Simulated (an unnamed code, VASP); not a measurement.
## TaWC2: VASP beside the unnamed code

```
W Ta C
1.0
     1.57186    0.90751    5.10162
    -1.57186    0.90751    5.10162
     0.00000   -1.81502    5.10162
W Ta C
1 1 2
Direct
  0.00000 0.00000 0.00000
  0.50000 0.50000 0.50000
  0.25093 0.25093 0.25093
  0.74907 0.74907 0.74907
```

Alike in both runs: functional PBE; k mesh 10 × 10 × 10; occupations fermi-dirac, width 0.05 eV; no spin polarisation.

|  | VASP | unnamed code |
| --- | --- | --- |
| version | VASP 6.6.1 | unnamed code |
| potentials or method | VASP PAW PBE potentials, release 64 (W_sv, Ta_pv, C) | unnamed-code PAW |
| plane-wave cutoff (eV) | 520 | 420 |
| valence electrons in the cell | 33 | 35 |
| task | single point | band structure |

The unnamed code gave:

| Quantity | Value |
| --- | --- |
| gap on the k mesh at the Fermi level (eV) | none |
| pressure (GPa) | -2.6 |
| traceless stress, the component that is largest in VASP (GPa) | 0.05 |
| rms of the force components (eV/Å) | 0.023 |

Q: Estimate VASP's values.

A: gap on the k mesh at the Fermi level (eV): none; pressure (GPa): -1.8; traceless stress, the component that is largest in VASP (GPa): 0.08; rms of the force components (eV/Å): 0.026.

Atom by atom the forces differ by 0.003 eV/Å (rms over components). A gap of «none» marks a metal or a gap that the smearing closes. The functional is the same, so the differences come from potentials, cutoffs and numerics. VASP's potentials hold 33 valence electrons a cell and the unnamed code's 35, so a difference there can come from the potentials and not from the codes.

Neither program's run includes spin-orbit coupling.

Cost of the runs:

- unnamed code: 5.2 s of wall time on 2 threads of an Arm Neoverse V2, started by `dft run input.yaml --threads 2 --pin off --max-ram 5632MiB --backend cpu --events-out ev --progress --plain --runs-dir out`.

Each run was timed once on a host shared with other jobs, which can slow it. A run may also have computed things that aren't shown. The unnamed code was a development build.
